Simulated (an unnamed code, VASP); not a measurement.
Two plane-wave programs on Al4Ni3Pd

```
Al Ni Pd
1.0
     4.15595    0.00000    0.00000
     0.00000    4.15595    0.00000
     0.00000    0.00000    5.91537
Al Ni Pd
4 3 1
Direct
  0.50000 0.00000 0.73776
  0.50000 0.00000 0.26224
  0.00000 0.50000 0.73776
  0.00000 0.50000 0.26224
  0.00000 0.00000 0.50000
  0.00000 0.00000 0.00000
  0.50000 0.50000 0.50000
  0.50000 0.50000 0.00000
```

Alike in both runs: task relaxation of cell and atoms; functional PBE; k mesh 10 × 10 × 6; occupations gaussian, width 0.1 eV; no spin polarisation.

|  | VASP | unnamed code |
| --- | --- | --- |
| version | VASP 6.6.1 | unnamed code |
| potentials or method | VASP PAW PBE potentials, release 64 (Al, Ni, Pd), cutoff 600 eV | scalar-relativistic, plane waves, PAW |
| valence electrons in the cell | 52 | 84 |

```csv
,VASP,unnamed code,unnamed code less VASP
"gap on the k mesh at the Fermi level, each at its own relaxed structure (eV)",none,none,-
relaxed volume (Å³/atom),12.76,12.76,-0.001
relaxed length of the cell vector where the two differ most in proportion (Å),5.937,5.946,+0.0087
```

A gap of «none» marks a metal or a gap that the smearing closes. VASP's potentials hold 52 valence electrons a cell and the unnamed code's 84, so a difference there can come from the potentials and not from the codes.

Run times:

- unnamed code: 157 s of wall time on 1 thread of an Arm Neoverse V2, started by `dft run input.yaml --threads 1 --pin off --max-ram 2560MiB --backend cpu --events-out ev --progress --plain --runs-dir out`.

Each run was timed once on a shared host, so it is rough. The unnamed code's time covers its whole relaxation, of 5 steps. The unnamed code was a development build. These times show the scale of the cost.
